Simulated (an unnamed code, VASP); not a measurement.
One calculation of Hf2Si, two programs

Contents of INCAR:

```
SYSTEM = Hf2Si
PREC = Accurate ; ENCUT = 520
EDIFF = 1E-6 ; ISMEAR = -1
SIGMA = 0.3 ; LREAL = .False.
LASPH = .True. ; NELM = 100
ALGO = Fast ; ISIF = 2
LWAVE = .False. ; LCHARG = .False.
GGA = PS ; NBANDS = 33
```

Contents of KPOINTS:

```
regular mesh
0
Gamma
  10 10 10
  0 0 0
```

The input POSCAR:

```
Hf2Si
1.0
   -3.2753522240      3.2753522240      2.5828233930
    3.2753522240     -3.2753522240      2.5828233930
    3.2753522240      3.2753522240     -2.5828233930
Hf Si
4 2
Direct
    0.8435136200      0.6564863800      0.5000000000
    0.3435136200      0.8435136200      0.1870272400
    0.1564863800      0.3435136200      0.5000000000
    0.6564863800      0.1564863800      0.8129727600
    0.7500000000      0.7500000000      0.0000000000
    0.2500000000      0.2500000000      0.0000000000
```

Input for the unnamed code:

```yaml
crystal:
  lattice:
    - [-3.275352224, 3.275352224, 2.582823393]
    - [3.275352224, -3.275352224, 2.582823393]
    - [3.275352224, 3.275352224, -2.582823393]
  atoms:
    - { symbol: Hf, position: [0.84351362, 0.65648638, 0.5] }
    - { symbol: Hf, position: [0.34351362, 0.84351362, 0.18702724] }
    - { symbol: Hf, position: [0.15648638, 0.34351362, 0.5] }
    - { symbol: Hf, position: [0.65648638, 0.15648638, 0.81297276] }
    - { symbol: Si, position: [0.75, 0.75, 0.0] }
    - { symbol: Si, position: [0.25, 0.25, 0.0] }
basis:
  ecutwfc: 420
kpoints:
  mp_grid: { grid: [10, 10, 10] }
hamiltonian:
  xc: pbesol
scf:
  occupations: { method: fermi_dirac, width: 0.3 }
output:
  forces: true
  stress: true
  eigenvalues: true
```

Alike in both runs: task single point; functional PBEsol; k mesh 10 × 10 × 10; occupations fermi-dirac, width 0.3 eV; no spin polarisation.

|  | VASP | unnamed code |
| --- | --- | --- |
| version | VASP 6.6.1 | unnamed code |
| potentials or method | VASP PAW PBE potentials, release 64 (Hf_pv, Si) | scalar-relativistic, plane waves, PAW |
| plane-wave cutoff (eV) | 520 | 420 |
| valence electrons in the cell | 48 | 112 |

|  | VASP | unnamed code | unnamed code less VASP |
| --- | --- | --- | --- |
| gap on the k mesh at the Fermi level (eV) | none | none | - |
| pressure (GPa) | -1.9 | -1.8 | +0.18 |
| traceless stress, the component that is largest in VASP (GPa) | 1.07 | 1.09 | +0.023 |
| rms of the force components (eV/Å) | 0.119 | 0.123 | +0.0041 |

VASP's potentials were made for PBE, not for PBEsol. Atom by atom the forces differ by 0.004 eV/Å (rms over components). A gap of «none» marks a metal or a gap that the smearing closes. VASP's potentials hold 48 valence electrons a cell and the unnamed code's 112, so a difference there can come from the potentials and not from the codes.

Spin-orbit coupling is off throughout.

How long it took:

- unnamed code: 58 s of wall time on 1 thread of an Intel Xeon at 2.7 GHz, started by `dft run input.yaml --threads 1 --pin off --max-ram 2560MiB --backend cpu --events-out ev --progress --plain --runs-dir out`.

Each time is that of a single run on a host shared with other jobs, which can slow it. A time includes anything else that the run computed. The unnamed code was a development build.
